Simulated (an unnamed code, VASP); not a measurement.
One calculation of NaSrI3, two programs

POSCAR

```
NaSrI3
1.0
    6.3976887577      0.0000000000      0.0000000000
    0.0000000000      6.3976887577      0.0000000000
    0.0000000000      0.0000000000      6.3976887577
Na Sr I
1 1 3
Direct
    0.0000000000      0.0000000000      0.0000000000
    0.5000000000      0.5000000000      0.5000000000
    0.5000000000      0.5000000000      0.0000000000
    0.5000000000      0.0000000000      0.5000000000
    0.0000000000      0.5000000000      0.5000000000
```

Contents of INCAR.step1:

```
SYSTEM = NaSrI3
PREC = Accurate ; ENCUT = 520
EDIFF = 1E-5 ; ISMEAR = 0
SIGMA = 0.01 ; LREAL = .FALSE.
LASPH = .TRUE. ; NELM = 60
ALGO = Normal ; ISIF = 2
LWAVE = .TRUE. ; LCHARG = .FALSE.
GGA = PE ; NBANDS = 27
```

Contents of INCAR.step2:

```
SYSTEM = NaSrI3
PREC = Accurate ; ENCUT = 520
EDIFF = 1E-6 ; ISMEAR = 0
SIGMA = 0.01 ; LREAL = .FALSE.
LASPH = .TRUE. ; NELM = 60
ALGO = Normal ; ISIF = 2
LWAVE = .FALSE. ; LCHARG = .FALSE.
GGA = PE ; LHFCALC = .TRUE.
HFSCREEN = 0.2079 ; PRECFOCK = Fast
ISTART = 1 ; NBANDS = 27
```

Contents of KPOINTS:

```
Automatic mesh
0
G
  2 2 2
  0 0 0
```

Input for the unnamed code:

```yaml
crystal:
  lattice:
    - [6.3976887577, 0.0, 0.0]
    - [0.0, 6.3976887577, 0.0]
    - [0.0, 0.0, 6.3976887577]
  atoms:
    - { symbol: Na, position: [0.0, 0.0, 0.0] }
    - { symbol: Sr, position: [0.5, 0.5, 0.5] }
    - { symbol: I, position: [0.5, 0.5, 0.0] }
    - { symbol: I, position: [0.5, 0.0, 0.5] }
    - { symbol: I, position: [0.0, 0.5, 0.5] }
kpoints:
  mp_grid: { grid: [2, 2, 2] }
  band_path:
    path: [[0.0, 0.0, 0.0], [0.0, 0.5, 0.0], [0.5, 0.5, 0.0], [0.5, 0.5, 0.5]]
    npoints: 1
hamiltonian:
  xc: hse06
scf:
  occupations: { method: fixed }
  n_extra_bands: 5
output:
  forces: true
  stress: true
  eigenvalues: true
```

Alike in both runs: task single point; functional HSE06; k mesh 2 × 2 × 2; no spin polarisation.

```csv
,VASP,unnamed code
version,VASP 6.6.1,unnamed code
potentials or method,"VASP PAW PBE potentials, release 64 (Na_pv, Sr_sv, I)","plane waves, PAW"
plane-wave cutoff (eV),520,420
occupations,"gaussian, width 0.01 eV",fixed
valence electrons in the cell,38,70
```

```tsv
	VASP	unnamed code	unnamed code less VASP
gap on the k mesh at the Fermi level (eV)	3.34	3.34	-0.001
pressure (GPa)	0.2	0.2	-0.01
```

VASP's potentials hold 38 valence electrons a cell and the unnamed code's 70, so a difference there can come from the potentials and not from the codes. The unnamed code's warnings: stress exchange threshold loose, stress scf threshold loose.

The k mesh is coarse, so the values compare programs but aren't converged. Neither program's run includes spin-orbit coupling.

Run times:

|  | unnamed code | VASP |
| --- | --- | --- |
| wall time | 203 s | not given |
| run on | 2 threads | 1 core |
| processor | not recorded | AMD EPYC 9R45 (Zen 5) |
| launch command | `dft run input.yaml --threads 2 --pin off --max-ram 2211MiB --backend cpu --events-out ev --progress --plain --runs-dir out` | `mpirun -np 1 vasp_std > vasp.out` |

Each time is that of a single run on a host shared with other jobs, which can slow it. A run may also have computed things that aren't shown. The unnamed code was a development build. These times show the scale of the cost.
